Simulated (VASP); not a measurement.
# Co (P6_3/mmc) in VASP: notebook

Runs on Co. Level: PBE. Tasks: single point.

Everything below comes from runs of VASP 6.6.1. Logs are shortened: lines on timing, memory, paths and dates and some standing lists are left out, and cuts for length are marked.

**1. The cell of the first run**

It takes space group P6_3/mmc (No. 194, hexagonal). Conventional cell: a = 2.458 Å, b = 2.458 Å, c = 3.961 Å, α = 90.00°, β = 90.00°, γ = 120.00°. Co (site symmetry -6m2) has 12 Co at 2.44 to 2.46 Å within 3.2 Å.

**2. Single point, PBE**

The input, INCAR:

```
SYSTEM = Co
PREC = Accurate
ENCUT = 600
EDIFF = 1E-6
ISMEAR = 1
SIGMA = 0.6
LREAL = .FALSE.
LASPH = .TRUE.
NELM = 120
ALGO = Normal
ISIF = 2
LWAVE = .FALSE.
LCHARG = .FALSE.
GGA = PE
NBANDS = 16
GGA_COMPAT = .FALSE.
```

The input, KPOINTS:

```
regular mesh
0
G
  15 15 8
  0 0 0
```

The input, POSCAR:

```
Co
1.0
    2.4583936733      0.0000000000      0.0000000000
   -1.2291968366      2.1290313736      0.0000000000
    0.0000000000      0.0000000000      3.9606917934
Co
2
Direct
    0.3333333333      0.6666666667      0.2500000000
    0.6666666667      0.3333333333      0.7500000000
```

Potentials or basis: VASP PAW PBE potentials, release 64 (Co).

Run with:

```
> cat potpaw_PBE.64/Co/POTCAR > POTCAR
> mpirun -np 1 vasp_std > vasp.out
```

OUTCAR:

```text
SYSTEM = Co
   PREC = Accurate
   ENCUT = 600
   EDIFF = 1E-6
   ISMEAR = 1
   LREAL = .FALSE.
   LASPH = .TRUE.
   NELM = 120
   ISIF = 2
   GGA = PE

 ion  position               nearest neighbor table
   1  0.333  0.667  0.250-   2 2.44   2 2.44   2 2.44   2 2.44   2 2.44   2 2.44
   2  0.667  0.333  0.750-   1 2.44   1 2.44   1 2.44   1 2.44   1 2.44   1 2.44

  LATTYP: Found a hexagonal cell.
 ALAT       =     2.4583936733
 C/A-ratio  =     1.6110893208

  Lattice vectors:

 A1 = (   2.4583936733,   0.0000000000,   0.0000000000)
 A2 = (  -1.2291968366,   2.1290313736,   0.0000000000)
 A3 = (   0.0000000000,   0.0000000000,   3.9606917934)

Analysis of symmetry for initial positions (statically):
=====================================================================
 Subroutine PRICEL returns:
 Original cell was already a primitive cell.

 Routine SETGRP: Setting up the symmetry group for a
 hexagonal supercell.

 Subroutine GETGRP returns: Found 24 space group operations
 (whereof 12 operations were pure point group operations)
 out of a pool of 24 trial point group operations.

The static configuration has the point symmetry D_3d.
 The point group associated with its full space group is D_6h.

Analysis of symmetry for dynamics (positions and initial velocities):
=====================================================================
 Subroutine PRICEL returns:
 Original cell was already a primitive cell.

 Routine SETGRP: Setting up the symmetry group for a
 hexagonal supercell.

 Subroutine GETGRP returns: Found 24 space group operations
 (whereof 12 operations were pure point group operations)
 out of a pool of 24 trial point group operations.

The dynamic configuration has the point symmetry D_3d.
 The point group associated with its full space group is D_6h.

 Subroutine INISYM returns: Found 24 space group operations
 (whereof 12 operations are pure point group operations),
 and found     1 'primitive' translations

----------------------------------------------------------------------------------------

                                     Primitive cell

  volume of cell :      20.7302

  direct lattice vectors                    reciprocal lattice vectors
     2.458393673  0.000000000  0.000000000     0.406769677  0.234848582  0.000000000
    -1.229196837  2.129031374  0.000000000     0.000000000  0.469697165  0.000000000
     0.000000000  0.000000000  3.960691793     0.000000000  0.000000000  0.252481145

  length of vectors
     2.458393673  2.458393673  3.960691793     0.469697165  0.469697165  0.252481145

  position of ions in fractional coordinates (direct lattice)
     0.333333333  0.666666667  0.250000000
     0.666666667  0.333333333  0.750000000

  ion indices of the primitive-cell ions
   primitive index   ion index
                 1           1
                 2           2

----------------------------------------------------------------------------------------

 KPOINTS: regular mesh

Automatic generation of k-mesh.
 Grid dimensions read from file:
 generate k-points for:   15   15    8

 Generating k-lattice:

  Cartesian coordinates                     Fractional coordinates (reciprocal lattice)
     0.027117978  0.015656572  0.000000000     0.066666667  0.000000000  0.000000000
     0.000000000  0.031313144  0.000000000     0.000000000  0.066666667  0.000000000
     0.000000000  0.000000000  0.031560143     0.000000000  0.000000000  0.125000000

  Length of vectors
     0.031313144  0.031313144  0.031560143

  Shift w.r.t. Gamma in fractional coordinates (k-lattice)
     0.000000000  0.000000000  0.000000000

 Subroutine IBZKPT returns following result:
 ===========================================

 Found    135 irreducible k-points:

 Following reciprocal coordinates:
            Coordinates               Weight
  0.000000  0.000000  0.000000      1.000000
  0.066667 -0.000000  0.000000      6.000000
  0.133333 -0.000000  0.000000      6.000000
  0.200000 -0.000000  0.000000      6.000000
  0.266667 -0.000000  0.000000      6.000000
  0.333333 -0.000000  0.000000      6.000000
[... 16 lines left out ...]
  0.333333  0.200000  0.000000     12.000000
  0.400000  0.200000  0.000000      6.000000
 [... further k-points ...]
   k-points           NKPTS =    135   k-points in BZ     NKDIM =    135   number of bands    NBANDS=     16
   number of dos      NEDOS =    301   number of ions     NIONS =      2
   total plane-waves  NPLWV =  12800
   dimension x,y,z NGX =    20 NGY =   20 NGZ =   32
   dimension x,y,z NGXF=    40 NGYF=   40 NGZF=   64
   ions per type =               2
   NGX,Y,Z   is equivalent  to a cutoff of  13.52, 13.52, 13.43 a.u.
   NGXF,Y,Z  is equivalent  to a cutoff of  27.05, 27.05, 26.86 a.u.
 SYSTEM =  Co
   PREC   = accura    normal or accurate (medium, high low for compatibility)
   ISTART =      0    job   : 0-new  1-cont  2-samecut
   ICHARG =      2    charge: 1-file 2-atom 10-const
   ISPIN  =      1    spin polarized calculation?
   LNONCOLLINEAR =      F non collinear calculations
   LSORBIT =      F    spin-orbit coupling
   LASPH  =      T    aspherical Exc in radial PAW
   ENCUT  =  600.0 eV  44.10 Ry    6.64 a.u.   4.91  4.91  7.91*2*pi/ulx,y,z
   NELM   =    120;   NELMIN=  2; NELMDL= -5     # of ELM steps
   EDIFF  = 0.1E-05   stopping-criterion for ELM
   LREAL  =      F    real-space projection
   EDIFFG = 0.1E-04   stopping-criterion for IOM
   NSW    =      0    number of steps for IOM
   IBRION =     -1    ionic relax: 0-MD 1-quasi-New 2-CG
   NFREE  =      0    steps in history (QN), initial steepest desc. (CG)
   ISIF   =      2    stress and relaxation
   ISYM   =      2    0-nonsym 1-usesym 2-fastsym
   POTIM  = 0.5000    time-step for ionic-motion
   TEBEG  =    0.0;   TEEND  =   0.0 temperature during run
   PSTRESS=    0.0 pullay stress
   NELECT =      18.0000    total number of electrons
   NUPDOWN=      -1.0000    fix difference up-down
   EMIN   =  10.00;   EMAX   =-10.00  energy-range for DOS
   EFERMI =   0.00;   METHOD = LEGACY
   ISMEAR =     1;   SIGMA  =   0.60  broadening in eV -4-tet -1-fermi 0-gaus
   EFERMI_NEDOS =   21; number of points for ismear=-14 and -15
   IALGO  =     38    algorithm
   IMIX   =      4    mixing-type and parameters
     AMIX     =   0.40;   BMIX     =  1.00
     AMIX_MAG =   1.60;   BMIX_MAG =  1.00
  volume/ion in A,a.u.               =      10.37        69.95
  Fermi-wavevector in a.u.,A,eV,Ry     =   1.561819  2.951411 33.188418  2.439280
  Thomas-Fermi vector in A             =   2.664829
   LORBIT       =      0    0 simple, 1 ext, 2 COOP (PROOUT), +10 PAW based schemes
   GGA     = PE    functional components
   LHFCALC =     F    Hartree Fock is set to
   AEXX    =    0.0000 exact exchange contribution
   IVDW    =     0    specifies the selected vdW correction
   LEPSILON=     F    determine dielectric tensor
   LRPA    =     F    only Hartree local field effects (RPA)
 non-spin polarized calculation
 Methfessel and Paxton  Order N= 1 SIGMA  =   0.60
  energy-cutoff  :      600.00
  volume of cell :       20.73
 maximum number of plane-waves:       708
 NGX is ok and might be reduce to    20
   NGX =  9   NGY =  9   NGZ = 15

 number of electron      18.0000001 magnetization

 Free energy of the ion-electron system (eV)
  ---------------------------------------------------
  ext. energy  EPLUGINS =         0.00000000
  ---------------------------------------------------
  free energy    TOTEN  =       -13.69318587 eV

  energy without entropy =      -13.54187439  energy(sigma->0) =      -13.64274871

 E-fermi :  10.8243     XC(G=0): -13.6918

 val. band max:       10.8238861643   @ k =   0.0000   0.0000   0.0000
 cond. band min:      10.8261668024   @ k =   0.2000  -0.0000   0.3750
 fundamental gap:      0.0022806382
 Fermi energy:        10.8242806850

 k-point     1 :       0.0000    0.0000    0.0000
  band No.  band energies     occupation
      1       1.7300      2.00000
      2       5.9931      2.00000
      3       8.9641      2.00011
      4       8.9826      2.00013
      5       8.9826      2.00013
      6       9.3474      2.00275
[... 8 lines left out ...]
     15      36.3762      0.00000
     16      36.4187      0.00000

 k-point     2 :       0.0667   -0.0000    0.0000
  band No.  band energies     occupation
      1       1.8915      2.00000
      2       6.0966      2.00000
      3       8.7683      2.00001
      4       9.0634      2.00027
      5       9.1499      2.00057
      6       9.3060      2.00202
[... 8 lines left out ...]
     15      34.2519      0.00000
     16      34.6787      0.00000

 k-point     3 :       0.1333   -0.0000    0.0000
  band No.  band energies     occupation
      1       2.3657      2.00000
      2       6.3768      2.00000
      3       8.5141      2.00000
      4       8.9336      2.00008
      5       9.1583      2.00062
      6       9.2973      2.00189
[... 8 lines left out ...]
     15      32.6399      0.00000
     16      33.3068      0.00000

 k-point     4 :       0.2000   -0.0000    0.0000
  band No.  band energies     occupation
      1       3.1177      2.00000
      2       6.7244      2.00000
      3       8.2299      2.00000
      4       8.2585      2.00000
      5       9.0200      2.00018
      6       9.3455      2.00271
[... 8 lines left out ...]
     15      30.7706      0.00000
     16      32.5904      0.00000
[... 324 lines left out ...]
 k-point    22 :       0.2667    0.2000    0.0000
  band No.  band energies     occupation
      1       6.2703      2.00000
      2       7.0856      2.00000
      3       7.2381      2.00000
      4       7.6055      2.00000
      5       8.5893      2.00000
      6       9.1339      2.00050
[... 8 lines left out ...]
     15      22.1929     -0.00000
     16      28.0693      0.00000

 k-point    23 :       0.3333    0.2000    0.0000
  band No.  band energies     occupation
      1       6.7956      2.00000
      2       6.9658      2.00000
      3       7.0775      2.00000
      4       7.8203      2.00000
      5       8.5831      2.00000
      6       8.9452      2.00009
[... 8 lines left out ...]
     15      22.3787     -0.00000
     16      26.0475      0.00000

 k-point    24 :       0.4000    0.2000    0.0000
  band No.  band energies     occupation
      1       6.9260      2.00000
      2       6.9369      2.00000
      3       7.0140      2.00000
      4       7.9546      2.00000
      5       8.6119      2.00000
      6       8.8473      2.00003
[... 8 lines left out ...]
     15      22.8594      0.00000
     16      24.8257      0.00000

 [... further k-points ...]

------------------------ aborting loop because EDIFF is reached ----------------------------------------

  FORCE on cell =-STRESS in cart. coord.  units (eV):
  Direction    XX          YY          ZZ          XY          YZ          ZX
  --------------------------------------------------------------------------------------
  -------------------------------------------------------------------------------------
  Total       -0.0317163     -0.0317163     -0.1315532     -0.0000000      0.0000000      0.0000000
  in kB       -2.4512571     -2.4512571    -10.1673441     -0.0000000      0.0000000      0.0000000
  external PRESSURE =      -5.0232861 kB  Pullay stress =       0.0000000 kB

 VOLUME and BASIS-vectors are now :
 -----------------------------------------------------------------------------
  energy-cutoff  :      600.00
  volume of cell :       20.73
      direct lattice vectors                 reciprocal lattice vectors
     2.458393673  0.000000000  0.000000000     0.406769677  0.234848582  0.000000000
    -1.229196837  2.129031374  0.000000000     0.000000000  0.469697165  0.000000000
     0.000000000  0.000000000  3.960691793     0.000000000  0.000000000  0.252481145

 POSITION                                       TOTAL-FORCE (eV/Angst)
 -----------------------------------------------------------------------------------
     -0.00000      1.41935      0.99017         0.000000     -0.000000      0.000000
      1.22920      0.70968      2.97052        -0.000000      0.000000      0.000000
 -----------------------------------------------------------------------------------
    total drift:                               -0.000000     -0.000000     -0.000000

  FREE ENERGIE OF THE ION-ELECTRON SYSTEM (eV)
  ---------------------------------------------------
  free  energy   TOTEN  =       -13.6931858718 eV

  energy  without entropy=      -13.5418743894  energy(sigma->0) =      -13.64274871
```

Wall time 29 s (1 thread of AMD EPYC 9R45 (Zen 5), shared host); peak memory 0.14 GiB.

Results:

| Property | Result |
| --- | --- |
| Free energy | -13.6932 eV |
| Pressure | -0.5 GPa |
| Band gap on the k mesh | zero (band 9 reaches 11.23 eV, above the bottom of band 10 at 9.68 eV) |

Levels at points of the mesh, in eV from the Fermi level:
| k point | band 5 | band 6 | band 7 | band 8 | band 9 | band 10 | band 11 | band 12 | band 13 | band 14 |
| --- | --- | --- | --- | --- | --- | --- | --- | --- | --- | --- |
| (0.00, 0.00, 0.00) | -1.84 | -1.48 | -1.48 | -1.10 | -1.10 | 0.00 | 0.14 | 0.14 | 7.34 | 22.27 |
| (0.00, 0.00, 0.50) | -1.92 | -1.92 | -1.92 | -1.92 | -0.20 | -0.20 | -0.20 | -0.20 | 15.91 | 15.91 |

Caveat: the run has no spin polarisation. Spin polarisation is off, so any magnetic state and its effect on volume and gap are missing.

**3. Single point, PBE**

The input, INCAR:

```
SYSTEM = Co
PREC     = Accurate       ! precision mode
ENCUT    = 600            ! plane-wave cutoff, eV
EDIFF    = 1E-6           ! SCF threshold, eV
ISMEAR   = 1              ! smearing method
SIGMA    = 1.0            ! smearing width, eV
LREAL    = .FALSE.        ! projectors in reciprocal space
LASPH    = .TRUE.         ! aspherical terms in the spheres
NELM     = 120            ! most SCF steps
ALGO     = Normal         ! electronic algorithm
ISIF     = 2              ! what is computed and relaxed
LWAVE    = .FALSE.        ! write WAVECAR
LCHARG   = .FALSE.        ! write CHGCAR
GGA      = PE             ! functional
NBANDS   = 16             ! bands
GGA_COMPAT= .FALSE.
```

The input, KPOINTS:

```
Automatic mesh
0
G
  15 15 8
  0 0 0
```

POSCAR is that of step 2.

Potentials or basis: VASP PAW PBE potentials, release 64 (Co).

Run with:

```
> cat potpaw_PBE.64/Co/POTCAR > POTCAR
> mpirun -np 1 vasp_std > vasp.out
```

OUTCAR:

```text
SYSTEM = Co
   PREC = Accurate
   ENCUT = 600
   EDIFF = 1E-6
   ISMEAR = 1
   LREAL = .FALSE.
   LASPH = .TRUE.
   NELM = 120
   ISIF = 2
   GGA = PE

 ion  position               nearest neighbor table
   1  0.333  0.667  0.250-   2 2.44   2 2.44   2 2.44   2 2.44   2 2.44   2 2.44
   2  0.667  0.333  0.750-   1 2.44   1 2.44   1 2.44   1 2.44   1 2.44   1 2.44

  LATTYP: Found a hexagonal cell.
 ALAT       =     2.4583936733
 C/A-ratio  =     1.6110893208

  Lattice vectors:

 A1 = (   2.4583936733,   0.0000000000,   0.0000000000)
 A2 = (  -1.2291968366,   2.1290313736,   0.0000000000)
 A3 = (   0.0000000000,   0.0000000000,   3.9606917934)

Analysis of symmetry for initial positions (statically):
=====================================================================
 Subroutine PRICEL returns:
 Original cell was already a primitive cell.

 Routine SETGRP: Setting up the symmetry group for a
 hexagonal supercell.

 Subroutine GETGRP returns: Found 24 space group operations
 (whereof 12 operations were pure point group operations)
 out of a pool of 24 trial point group operations.

The static configuration has the point symmetry D_3d.
 The point group associated with its full space group is D_6h.

[... 157 lines left out ...]
  ---------------------------------------------------
  free energy    TOTEN  =       -13.80324708 eV

  energy without entropy =      -13.52653365  energy(sigma->0) =      -13.71100927

 E-fermi :  10.7849     XC(G=0): -13.6917

 val. band max:       10.7715987490   @ k =   0.3333   0.1333   0.2500
 cond. band min:      10.7867699534   @ k =   0.2667   0.1333   0.0000
 fundamental gap:      0.0151712044
 Fermi energy:        10.7849138508

 k-point     1 :       0.0000    0.0000    0.0000
  band No.  band energies     occupation
      1       1.7302      2.00000
      2       5.9960      2.00000
      3       8.9700      2.02773
      4       8.9843      2.02881
      5       8.9843      2.02881
      6       9.3491      2.06079
[... 433 lines left out ...]
      3       7.0157      2.00000
      4       7.9564      2.00047
      5       8.6165      2.00894
      6       8.8517      2.01972
[... 8 lines left out ...]
     15      22.8595     -0.00000
     16      24.8288     -0.00000

 [... further k-points ...]
[... 5 lines left out ...]
  --------------------------------------------------------------------------------------
  -------------------------------------------------------------------------------------
  Total        0.0236978      0.0236978     -0.1149024      0.0000000      0.0000000     -0.0000000
  in kB        1.8315286      1.8315286     -8.8804561      0.0000000      0.0000000     -0.0000000
  external PRESSURE =      -1.7391330 kB  Pullay stress =       0.0000000 kB

 VOLUME and BASIS-vectors are now :
 -----------------------------------------------------------------------------
  energy-cutoff  :      600.00
  volume of cell :       20.73
      direct lattice vectors                 reciprocal lattice vectors
     2.458393673  0.000000000  0.000000000     0.406769677  0.234848582  0.000000000
    -1.229196837  2.129031374  0.000000000     0.000000000  0.469697165  0.000000000
     0.000000000  0.000000000  3.960691793     0.000000000  0.000000000  0.252481145

 POSITION                                       TOTAL-FORCE (eV/Angst)
 -----------------------------------------------------------------------------------
     -0.00000      1.41935      0.99017         0.000000      0.000000      0.000000
      1.22920      0.70968      2.97052        -0.000000     -0.000000      0.000000
 -----------------------------------------------------------------------------------
    total drift:                               -0.000000     -0.000000     -0.000000

  FREE ENERGIE OF THE ION-ELECTRON SYSTEM (eV)
  ---------------------------------------------------
  free  energy   TOTEN  =       -13.8032470790 eV

  energy  without entropy=      -13.5265336493  energy(sigma->0) =      -13.71100927
```

OSZICAR:

```text
N       E                     dE             d eps       ncg     rms          rms(c)
DAV:   1     0.813647042712E+02    0.81365E+02   -0.93058E+03  4464   0.172E+03
DAV:   2    -0.138322122644E+02   -0.95197E+02   -0.87338E+02  4328   0.253E+02
DAV:   3    -0.163114506293E+02   -0.24792E+01   -0.24122E+01  5344   0.559E+01
DAV:   4    -0.163497363232E+02   -0.38286E-01   -0.38275E-01  6000   0.536E+00
DAV:   5    -0.163501590998E+02   -0.42278E-03   -0.42276E-03  5456   0.534E-01    0.149E+01
DAV:   6    -0.142362734556E+02    0.21139E+01   -0.11114E+01  4624   0.715E+01    0.507E+00
DAV:   7    -0.138440613050E+02    0.39221E+00   -0.15753E+00  5008   0.252E+01    0.197E+00
DAV:   8    -0.138087967761E+02    0.35265E-01   -0.18496E-02  7000   0.245E+00    0.638E-01
DAV:   9    -0.138032281107E+02    0.55687E-02   -0.11892E-03  6448   0.414E-01    0.651E-02
DAV:  10    -0.138032462095E+02   -0.18099E-04   -0.70611E-05  5064   0.103E-01    0.347E-02
DAV:  11    -0.138032470790E+02   -0.86949E-06   -0.16591E-06  4488   0.234E-02
   1 F= -.13803247E+02 E0= -.13711009E+02  d E =-.276713E+00
```

stdout:

```text
POSCAR found type information on POSCAR Co
 POSCAR found :  1 types and       2 ions
 scaLAPACK will be used
 LDA part: xc-table for (Slater+PW92), standard interpolation
 POSCAR, INCAR and KPOINTS ok, starting setup
 FFT: planning ... GRIDC
 FFT: planning ... GRID_SOFT
 FFT: planning ... GRID
 WAVECAR not read
 entering main loop
```

Wall time 31 s (1 thread of AMD EPYC 9R45 (Zen 5), shared host); peak memory 0.14 GiB.

What came out:

```yaml
Free_energy: -13.8032 eV
Pressure: -0.2 GPa
Band_gap_on_the_k_mesh: zero (band 9 reaches 11.24 eV, above the bottom of band 10 at 9.69 eV)
```

Stress tensor (GPa, compression positive):
```
 0.18  0.00  0.00
 0.00  0.18  0.00
 0.00  0.00 -0.89
```

Caveat: the run has no spin polarisation.

[end of part 1 of 2]
